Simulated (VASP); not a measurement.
# Fe (Im-3m) in VASP: a series of runs

The runs below take Fe through single point, with PBE.

Program: VASP 6.6.1. These are calculated values, not measurements. Logs are shortened: lines on timing, memory, paths and dates and some standing lists are left out, and cuts for length are marked.

**1. The cell of the first run**

Symmetry: Im-3m, No. 229, cubic system. Conventional cell: a = 2.831 Å, b = 2.831 Å, c = 2.831 Å, α = 90.00°, β = 90.00°, γ = 90.00°. Fe (site symmetry m-3m) has 14 Fe at 2.45 to 2.83 Å within 3.2 Å.

**2. Single point, PBE**

INCAR reads:

```
PREC     = Accurate       # precision mode
ENCUT    = 520            # plane-wave cutoff, eV
EDIFF    = 1E-6           # SCF threshold, eV
ISMEAR   = 0              # smearing method
SIGMA    = 0.05           # smearing width, eV
LREAL    = F              # projectors in reciprocal space
LASPH    = T              # aspherical terms in the spheres
NELM     = 80             # most SCF steps
ALGO     = Normal         # electronic algorithm
ISIF     = 2              # what is computed and relaxed
LWAVE    = F              # write WAVECAR
LCHARG   = T              # write CHGCAR
GGA      = PE             # functional
LELF     = T              # ELF
LVHAR    = T            
NBANDS   = 10             # bands
```

KPOINTS reads:

```
regular mesh
0
Gamma
  22 22 22
```

POSCAR reads:

```
Fe
1.0
   -1.4155932657      1.4155932657      1.4155932657
    1.4155932657     -1.4155932657      1.4155932657
    1.4155932657      1.4155932657     -1.4155932657
Fe
1
Direct
    0.0000000000      0.0000000000      0.0000000000
```

Potentials or basis: VASP PAW PBE potentials, release 64 (Fe).

Run with:

```sh
cat potpaw_PBE.64/Fe/POTCAR > POTCAR
mpirun -np 1 vasp_std > vasp.out
```

OUTCAR:

```text
PREC = Accurate
   ENCUT = 520
   EDIFF = 1E-6
   ISMEAR = 0
   LREAL = F
   LASPH = T
   NELM = 80
   ISIF = 2
   GGA = PE

 ion  position               nearest neighbor table
   1  0.000  0.000  0.000-

  LATTYP: Found a body centered cubic cell.
 ALAT       =     2.8311865314

  Lattice vectors:

 A1 = (  -1.4155932657,   1.4155932657,   1.4155932657)
 A2 = (   1.4155932657,  -1.4155932657,   1.4155932657)
 A3 = (   1.4155932657,   1.4155932657,  -1.4155932657)

Analysis of symmetry for initial positions (statically):
=====================================================================
 Subroutine PRICEL returns:
 Original cell was already a primitive cell.

 Routine SETGRP: Setting up the symmetry group for a
 body centered cubic supercell.

 Subroutine GETGRP returns: Found 48 space group operations
[... 9 lines left out ...]

 Routine SETGRP: Setting up the symmetry group for a
 body centered cubic supercell.

 Subroutine GETGRP returns: Found 48 space group operations
[... 11 lines left out ...]
                                     Primitive cell

  volume of cell :      11.3469

  direct lattice vectors                    reciprocal lattice vectors
    -1.415593266  1.415593266  1.415593266     0.000000000  0.353208801  0.353208801
     1.415593266 -1.415593266  1.415593266     0.353208801  0.000000000  0.353208801
     1.415593266  1.415593266 -1.415593266     0.353208801  0.353208801  0.000000000

  length of vectors
     2.451879459  2.451879459  2.451879459     0.499512677  0.499512677  0.499512677

  position of ions in fractional coordinates (direct lattice)
     0.000000000  0.000000000  0.000000000

  ion indices of the primitive-cell ions
   primitive index   ion index
                 1           1

----------------------------------------------------------------------------------------

 KPOINTS: regular mesh

Automatic generation of k-mesh.
 Grid dimensions read from file:
 generate k-points for:   22   22   22

 Generating k-lattice:

  Cartesian coordinates                     Fractional coordinates (reciprocal lattice)
     0.000000000  0.016054945  0.016054945     0.045454545  0.000000000  0.000000000
     0.016054945  0.000000000  0.016054945     0.000000000  0.045454545  0.000000000
     0.016054945  0.016054945  0.000000000     0.000000000  0.000000000  0.045454545

  Length of vectors
     0.022705122  0.022705122  0.022705122

  Shift w.r.t. Gamma in fractional coordinates (k-lattice)
     0.000000000  0.000000000  0.000000000

 Subroutine IBZKPT returns following result:
 ===========================================

 Found    328 irreducible k-points:

 Following reciprocal coordinates:
            Coordinates               Weight
  0.000000  0.000000  0.000000      1.000000
  0.045455  0.000000  0.000000     12.000000
  0.090909  0.000000  0.000000     12.000000
  0.136364  0.000000  0.000000     12.000000
  0.181818  0.000000  0.000000     12.000000
  0.227273  0.000000  0.000000     12.000000
[... 16 lines left out ...]
  0.090909  0.090909  0.000000     24.000000
  0.136364  0.090909  0.000000     48.000000
 [... further k-points ...]
   k-points           NKPTS =    328   k-points in BZ     NKDIM =    328   number of bands    NBANDS=     10
   number of dos      NEDOS =    301   number of ions     NIONS =      1
   total plane-waves  NPLWV =   5832
   dimension x,y,z NGX =    18 NGY =   18 NGZ =   18
   dimension x,y,z NGXF=    36 NGYF=   36 NGZF=   36
   ions per type =               1
   NGX,Y,Z   is equivalent  to a cutoff of  12.20, 12.20, 12.20 a.u.
   NGXF,Y,Z  is equivalent  to a cutoff of  24.41, 24.41, 24.41 a.u.
 SYSTEM =  unknown system
   PREC   = accura    normal or accurate (medium, high low for compatibility)
   ISTART =      0    job   : 0-new  1-cont  2-samecut
   ICHARG =      2    charge: 1-file 2-atom 10-const
   ISPIN  =      1    spin polarized calculation?
   LNONCOLLINEAR =      F non collinear calculations
   LSORBIT =      F    spin-orbit coupling
   LASPH  =      T    aspherical Exc in radial PAW
   ENCUT  =  520.0 eV  38.22 Ry    6.18 a.u.   4.56  4.56  4.56*2*pi/ulx,y,z
   NELM   =     80;   NELMIN=  2; NELMDL= -5     # of ELM steps
   EDIFF  = 0.1E-05   stopping-criterion for ELM
   LREAL  =      F    real-space projection
   EDIFFG = 0.1E-04   stopping-criterion for IOM
   NSW    =      0    number of steps for IOM
   IBRION =     -1    ionic relax: 0-MD 1-quasi-New 2-CG
   NFREE  =      0    steps in history (QN), initial steepest desc. (CG)
   ISIF   =      2    stress and relaxation
   ISYM   =      2    0-nonsym 1-usesym 2-fastsym
   POTIM  = 0.5000    time-step for ionic-motion
   TEBEG  =    0.0;   TEEND  =   0.0 temperature during run
   PSTRESS=    0.0 pullay stress
   NELECT =       8.0000    total number of electrons
   NUPDOWN=      -1.0000    fix difference up-down
   EMIN   =  10.00;   EMAX   =-10.00  energy-range for DOS
   EFERMI =   0.00;   METHOD = LEGACY
   ISMEAR =     0;   SIGMA  =   0.05  broadening in eV -4-tet -1-fermi 0-gaus
   EFERMI_NEDOS =   21; number of points for ismear=-14 and -15
   IALGO  =     38    algorithm
   IMIX   =      4    mixing-type and parameters
     AMIX     =   0.40;   BMIX     =  1.00
     AMIX_MAG =   1.60;   BMIX_MAG =  1.00
  volume/ion in A,a.u.               =      11.35        76.57
  Fermi-wavevector in a.u.,A,eV,Ry     =   1.457068  2.753458 28.885791  2.123046
  Thomas-Fermi vector in A             =   2.573912
   LORBIT       =      0    0 simple, 1 ext, 2 COOP (PROOUT), +10 PAW based schemes
   GGA     = PE    functional components
   LHFCALC =     F    Hartree Fock is set to
   AEXX    =    0.0000 exact exchange contribution
   IVDW    =     0    specifies the selected vdW correction
   LEPSILON=     F    determine dielectric tensor
   LRPA    =     F    only Hartree local field effects (RPA)
 non-spin polarized calculation
 Gauss-broadening in eV      SIGMA  =   0.05
  energy-cutoff  :      520.00
  volume of cell :       11.35
 maximum number of plane-waves:       321
   NGX =  9   NGY =  9   NGZ =  9

 number of electron       8.0000009 magnetization

 Free energy of the ion-electron system (eV)
  ---------------------------------------------------
  ext. energy  EPLUGINS =         0.00000000
  ---------------------------------------------------
  free energy    TOTEN  =        -7.71287430 eV

  energy without entropy =       -7.70830324  energy(sigma->0) =       -7.71058877

 E-fermi :   5.8886     XC(G=0): -13.1693

 val. band max:        5.8862161423   @ k =   0.1364   0.0455  -0.0000
 cond. band min:       5.8903639760   @ k =   0.1818   0.0455   0.0455
 fundamental gap:      0.0041478337
 Fermi energy:         5.8886218150

 k-point     1 :       0.0000    0.0000    0.0000
  band No.  band energies     occupation
      1      -2.5411      2.00000
      2       4.2826      2.00000
      3       4.2826      2.00000
      4       4.2826      2.00000
      5       5.8437      1.79576
      6       5.8437      1.79574
      7      30.7586      0.00000
      8      30.7586      0.00000
      9      30.7586      0.00000
     10      36.0057      0.00000

 k-point     2 :       0.0455    0.0000    0.0000
  band No.  band energies     occupation
      1      -2.4550      2.00000
      2       4.2573      2.00000
      3       4.2801      2.00000
      4       4.3303      2.00000
      5       5.8169      1.95751
      6       5.8457      1.77516
      7      30.2001      0.00000
      8      30.6469      0.00000
      9      30.7082      0.00000
     10      35.6340      0.00000

 k-point     3 :       0.0909    0.0000    0.0000
  band No.  band energies     occupation
      1      -2.2000      2.00000
      2       4.1840      2.00000
      3       4.2680      2.00000
      4       4.4711      2.00000
      5       5.7472      1.99994
      6       5.8520      1.69941
      7      28.8257      0.00000
      8      30.2537      0.00000
      9      30.5735      0.00000
     10      35.1701      0.00000

 k-point     4 :       0.1364    0.0000    0.0000
  band No.  band energies     occupation
      1      -1.7862      2.00000
      2       4.0698      2.00000
      3       4.2348      2.00000
      4       4.6981      2.00000
      5       5.6640      2.00000
      6       5.8636      1.52131
      7      27.0267      0.00000
      8      29.5336      0.00000
      9      30.3917      0.00000
     10      33.9156      0.00000

 k-point     5 :       0.1818    0.0000    0.0000
  band No.  band energies     occupation
      1      -1.2340      2.00000
      2       3.9257      2.00000
      3       4.1738      2.00000
      4       4.9994      2.00000
      5       5.6040      2.00000
      6       5.8813      1.16347
      7      25.0201      0.00000
      8      28.5972      0.00000
      9      30.1980      0.00000
     10      32.4100      0.00000

 k-point     6 :       0.2273    0.0000    0.0000
  band No.  band energies     occupation
      1      -0.5799      2.00000
      2       3.7648      2.00000
      3       4.1054      2.00000
      4       5.3576      2.00000
      5       5.5905      2.00000
      6       5.9057      0.62929
      7      22.9335      0.00000
      8      27.6024      0.00000
      9      30.0158      0.00000
     10      30.9993      0.00000
[... 183 lines left out ...]
 k-point    21 :       0.4091    0.0455    0.0000
  band No.  band energies     occupation
      1       1.4486      2.00000
      2       3.1825      2.00000
      3       5.3954      2.00000
      4       5.8256      1.92535
      5       6.2016      0.00000
      6       7.1520      0.00000
      7      14.7112      0.00000
      8      24.1117      0.00000
      9      26.2373      0.00000
     10      29.9780      0.00000

 k-point    22 :       0.4545    0.0455    0.0000
  band No.  band energies     occupation
      1       1.4848      2.00000
      2       3.1401      2.00000
      3       5.6930      2.00000
      4       5.8219      1.94103
      5       6.3738      0.00000
      6       7.3975      0.00000
      7      13.8374      0.00000
      8      23.9137      0.00000
      9      25.9554      0.00000
     10      29.9389      0.00000

 k-point    23 :       0.0909    0.0909    0.0000
  band No.  band energies     occupation
      1      -1.5436      2.00000
      2       4.0588      2.00000
      3       4.1292      2.00000
      4       4.8629      2.00000
      5       5.6002      2.00000
      6       5.8947      0.86311
      7      26.6906      0.00000
      8      27.8735      0.00000
      9      31.1143      0.00000
     10      32.2886      0.00000

 k-point    24 :       0.1364    0.0909    0.0000
  band No.  band energies     occupation
      1      -1.0012      2.00000
      2       3.9296      2.00000
      3       4.0396      2.00000
      4       5.1809      2.00000
      5       5.5340      2.00000
      6       5.9320      0.21961
      7      25.0151      0.00000
      8      26.6964      0.00000
      9      30.7859      0.00000
     10      31.2517      0.00000

 [... further k-points ...]
[... 5 lines left out ...]
  --------------------------------------------------------------------------------------
  -------------------------------------------------------------------------------------
  Total       -1.2728532     -1.2728532     -1.2728532      0.0000000      0.0000000      0.0000000
  in kB     -179.7270444   -179.7270444   -179.7270444      0.0000000      0.0000000      0.0000000
  external PRESSURE =    -179.7270444 kB  Pullay stress =       0.0000000 kB

 VOLUME and BASIS-vectors are now :
 -----------------------------------------------------------------------------
  energy-cutoff  :      520.00
  volume of cell :       11.35
      direct lattice vectors                 reciprocal lattice vectors
    -1.415593266  1.415593266  1.415593266     0.000000000  0.353208801  0.353208801
     1.415593266 -1.415593266  1.415593266     0.353208801  0.000000000  0.353208801
     1.415593266  1.415593266 -1.415593266     0.353208801  0.353208801  0.000000000

 POSITION                                       TOTAL-FORCE (eV/Angst)
 -----------------------------------------------------------------------------------
      0.00000      0.00000      0.00000         0.000000      0.000000      0.000000
 -----------------------------------------------------------------------------------
    total drift:                                0.000000      0.000000      0.000000

  FREE ENERGIE OF THE ION-ELECTRON SYSTEM (eV)
  ---------------------------------------------------
  free  energy   TOTEN  =        -7.7128743046 eV

  energy  without entropy=       -7.7083032441  energy(sigma->0) =       -7.71058877
```

It took 11 s on 1 thread of Intel Xeon 6975P-C (Granite Rapids), shared host; peak memory 0.14 GiB.

What came out:

```yaml
Free_energy: -7.7129 eV
Pressure: -18.0 GPa
Band_gap_on_the_k_mesh: zero (band 4 reaches 6.80 eV, above the bottom of band 5 at 4.93 eV)
```

Levels at points of the mesh, in eV from the Fermi level:
```tsv
k point	band 1	band 2	band 3	band 4	band 5	band 6	band 7	band 8
(0.00, 0.00, 0.00)	-8.43	-1.61	-1.61	-1.61	-0.04	-0.04	24.87	24.87
(0.50, 0.00, 0.00)	-4.44	-2.76	-0.07	0.17	0.50	1.19	7.82	18.33
(0.50, 0.50, 0.50)	-4.15	-4.15	0.91	0.91	0.91	10.00	10.00	10.00
```

Caveat: the run has no spin polarisation. Spin polarisation is off, so any magnetic state and its effect on volume and gap are missing.

**3. Single point, PBE, collinear spin, ferromagnetic start**

This run uses another cell than the first one: it holds 2 atoms, not 1.

INCAR reads:

```
SYSTEM = Fe
ALGO = Normal
EDIFF = 1E-6
ENCUT = 520
GGA = PE
ISIF = 2
ISMEAR = 0
ISPIN = 2
LASPH = .True.
LCHARG = .False.
LMAXMIX = 4
LORBIT = 11
LREAL = .False.
LWAVE = .False.
MAGMOM = 2.5 2.5
NBANDS = 19
NELM = 150
PREC = Accurate
SIGMA = 0.05
```

KPOINTS reads:

```
k-points
0
Gamma
  12 12 12
  0 0 0
```

POSCAR reads:

```
Fe
1.0
    2.8311865314      0.0000000000      0.0000000000
    0.0000000000      2.8311865314      0.0000000000
    0.0000000000      0.0000000000      2.8311865314
Fe
2
Direct
    0.0000000000      0.0000000000      0.0000000000
    0.5000000000      0.5000000000      0.5000000000
```

Potentials or basis: VASP PAW PBE potentials, release 64 (Fe).

Run with:

```sh
cat potpaw_PBE.64/Fe/POTCAR > POTCAR
mpirun -np 1 vasp_std > vasp.out
```

It took 22 s on 1 thread of Intel Xeon 6975P-C (Granite Rapids), shared host; peak memory 0.18 GiB.

The run converged. Its results:

* Free energy: -16.4872 eV
* Pressure: -0.6 GPa
* Net moment: 4.32 μB per cell
* Site moments: Fe +2.16 μB
* Valence electrons inside the program's atomic spheres: Fe 7.27

Levels at points of the mesh, in eV from the Fermi level:
Spin up:
```
           k point  band 6  band 7  band 8  band 9  band 10  band 11  band 12  band 13  band 14  band 15
(0.00, 0.00, 0.00)   -2.31   -1.10   -1.10    0.11     0.11     0.11     9.94     9.94     9.94    15.65
(0.50, 0.00, 0.00)   -1.86   -1.86   -1.86   -1.12    -1.12     0.21     0.21    17.10    17.10    17.10
(0.50, 0.50, 0.00)   -1.03   -0.91   -0.91    0.38     0.38     0.51     0.51     7.36     7.36    18.37
(0.50, 0.50, 0.50)   -3.24   -0.88   -0.88   -0.88    -0.88     8.64     8.64     8.64     8.64     8.64
```
Spin down:
```
           k point  band 4  band 5  band 6  band 7  band 8  band 9
(0.00, 0.00, 0.00)   -0.43   -0.43   -0.43    1.63    1.63    2.26
(0.50, 0.00, 0.00)   -0.80   -0.05   -0.05   -0.05   -0.05    0.88
(0.50, 0.50, 0.00)   -1.71    0.61    0.61    1.48    1.48    1.89
(0.50, 0.50, 0.50)   -1.87   -1.87   -1.87    1.93    1.93    1.93
```

**4. Single point, PBE, collinear spin, antiferromagnetic start**

This run uses another cell than the first one: it holds 2 atoms, not 1.

INCAR reads:

```
PREC = Accurate
ENCUT = 520
EDIFF = 1E-6
ISMEAR = 0
SIGMA = 0.05
LREAL = False
LASPH = True
NELM = 150
ALGO = Fast
ISIF = 2
LWAVE = False
LCHARG = False
ISPIN = 2
MAGMOM = 2.5 -2.5
LORBIT = 11
LMAXMIX = 4
GGA = PE
NBANDS = 19
```

KPOINTS reads:

```
Automatic mesh
0
Gamma
  12 12 12
```

POSCAR is that of step 3.

Run with:

```sh
cat potpaw_PBE.64/Fe/POTCAR > POTCAR
mpirun -np 1 vasp_std > vasp.out
```

It took 25 s on 1 thread of Intel Xeon 6975P-C (Granite Rapids), shared host; peak memory 0.17 GiB.

The run converged. Its results:

| Item | Value |
| --- | --- |
| Free energy | -15.5916 eV |
| Pressure | -6.4 GPa |
| Band gap on the k mesh | zero (filled and empty bands overlap) |
| Net moment | 0.00 μB per cell |
| Site moments | Fe +1.49, -1.49 μB |
| Valence electrons inside the program's atomic spheres | Fe 7.27 |

Levels at points of the mesh, in eV from the Fermi level:
Spin up:
| k point | band 4 | band 5 | band 6 | band 7 | band 8 | band 9 | band 10 | band 11 | band 12 | band 13 |
| --- | --- | --- | --- | --- | --- | --- | --- | --- | --- | --- |
| (0.00, 0.00, 0.00) | -1.80 | -1.80 | -1.80 | 0.08 | 0.08 | 1.00 | 1.00 | 1.00 | 9.85 | 9.85 |
| (0.50, 0.00, 0.00) | -1.79 | -1.79 | -1.36 | -1.02 | -0.72 | -0.72 | 0.16 | 0.22 | 1.88 | 17.11 |
| (0.50, 0.50, 0.00) | -2.92 | -0.84 | -0.55 | 0.34 | 0.34 | 0.44 | 1.16 | 1.23 | 1.23 | 7.72 |
| (0.50, 0.50, 0.50) | -2.43 | -2.43 | -2.43 | -0.81 | -0.81 | 1.20 | 1.20 | 8.73 | 8.73 | 8.73 |
Spin down:
```csv
k point,band 4,band 5,band 6,band 7,band 8,band 9,band 10,band 11,band 12,band 13
"(0.00, 0.00, 0.00)",-1.80,-1.80,-1.80,0.08,0.08,1.00,1.00,1.00,9.85,9.85
"(0.50, 0.00, 0.00)",-1.79,-1.79,-1.36,-1.02,-0.72,-0.72,0.16,0.22,1.88,17.11
"(0.50, 0.50, 0.00)",-2.92,-0.84,-0.55,0.34,0.34,0.44,1.16,1.23,1.23,7.72
"(0.50, 0.50, 0.50)",-2.43,-2.43,-2.43,-0.81,-0.81,1.20,1.20,8.73,8.73,8.73
```

**5. Overview**

| spin | cell | k mesh | gap on the mesh (eV) | pressure (GPa) | moment (μB) |
| --- | --- | --- | --- | --- | --- |
| off | a = 2.452 Å, angles 109.5°, 1 atom | 22 × 22 × 22 | none | -18.0 | - |
| collinear, ferromagnetic start | a = 2.831 Å, 2 atoms | 12 × 12 × 12 | none | -0.6 | 4.32 |
| collinear, antiferromagnetic start | a = 2.831 Å, 2 atoms | 12 × 12 × 12 | none | -6.4 | 0.00 |

Alike in all rows: task single point; level PBE; potentials or basis VASP PAW PBE potentials, release 64 (Fe); cutoff (eV) 520; smearing gaussian 0.05 eV.

Absolute energies hang on the potentials; compare differences alone.
